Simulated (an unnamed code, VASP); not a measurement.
# Two plane-wave programs on Ca

```xyz
2
Lattice="0.0000 4.2186 4.2186 4.2186 0.0000 4.2186 4.2186 4.2186 0.0000" Properties=species:S:1:pos:R:3 pbc="T T T"
Ca    4.2186    4.2186    4.2186
Ca    6.3279    6.3279    6.3279
```

Alike in both runs: functional PBEsol; k mesh 14 × 14 × 14; occupations gaussian, width 0.1 eV; no spin polarisation.

The unnamed code relaxed the structure, and its values are those at the end. VASP's run is a single point on that final structure, the one shown.

|  | VASP | unnamed code |
| --- | --- | --- |
| version | VASP 6.6.1 | unnamed code |
| potentials or method | VASP PAW PBE potentials, release 64 (Ca_sv) | scalar-relativistic, plane waves, PAW |
| plane-wave cutoff (eV) | 520 | 420 |
| valence electrons in the cell | 20 | 20 |

```tsv
	VASP	unnamed code	unnamed code less VASP
gap on the k mesh at the Fermi level (eV)	none	none	-
pressure (GPa)	0.0	0.0	+0.01
```

VASP's potentials were made for PBE, not for PBEsol. A gap of «none» marks a metal or a gap that the smearing closes. With one functional, cell and mesh, what is left measures potentials, basis and numerics.
